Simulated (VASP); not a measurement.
Set up this calculation in VASP 6.6.1, as the native input.

- Task: single point
- Functional: PBE
- Potentials or basis: VASP PAW PBE potentials, release 64 (Sn_d, Te)
- Cutoff: 500 eV
- k mesh: 10 × 10 × 10
- Occupations: gaussian, width 0.01 eV
- Spin: no spin polarisation
- Dipole correction: no
- Further INCAR settings: ALGO = Normal; EDIFF = 1e-06; NBANDS = 17

The structure of SnTe lies in POSCAR:

```
SnTe
1.0
    0.0000000000      3.2049117316      3.2049117316
    3.2049117316      0.0000000000      3.2049117316
    3.2049117316      3.2049117316      0.0000000000
Sn Te
1 1
Direct
    0.0000000000      0.0000000000      0.0000000000
    0.5000000000      0.5000000000      0.5000000000
```

The input as run:

INCAR

```
PREC = Accurate
ENCUT = 500
EDIFF = 1E-6
ISMEAR = 0
SIGMA = 0.01
LREAL = F
LASPH = T
NELM = 120
ALGO = Normal
ISIF = 2
LWAVE = F
LCHARG = F
GGA = PE
NBANDS = 17
GGA_COMPAT = F
```

KPOINTS

```
Automatic mesh
0
Gamma
  10 10 10
```

Potentials or basis: VASP PAW PBE potentials, release 64 (Sn_d, Te).

Command:

```bash
$ cat potpaw_PBE.64/Sn_d/POTCAR potpaw_PBE.64/Te/POTCAR > POTCAR
$ mpirun -np 1 vasp_std > vasp.out
```

Results of the run:

* Pressure: 0.0 GPa
* Band gap on the k mesh: 0.05 eV

Caveat: semilocal functionals underestimate gaps, and a narrow one can read as zero; spin-orbit coupling is left out, which moves the levels of the heavy elements.

Wall time 65 s on 1 thread of Intel Xeon 8481C, with other jobs on the host, peak memory 0.23 GiB.
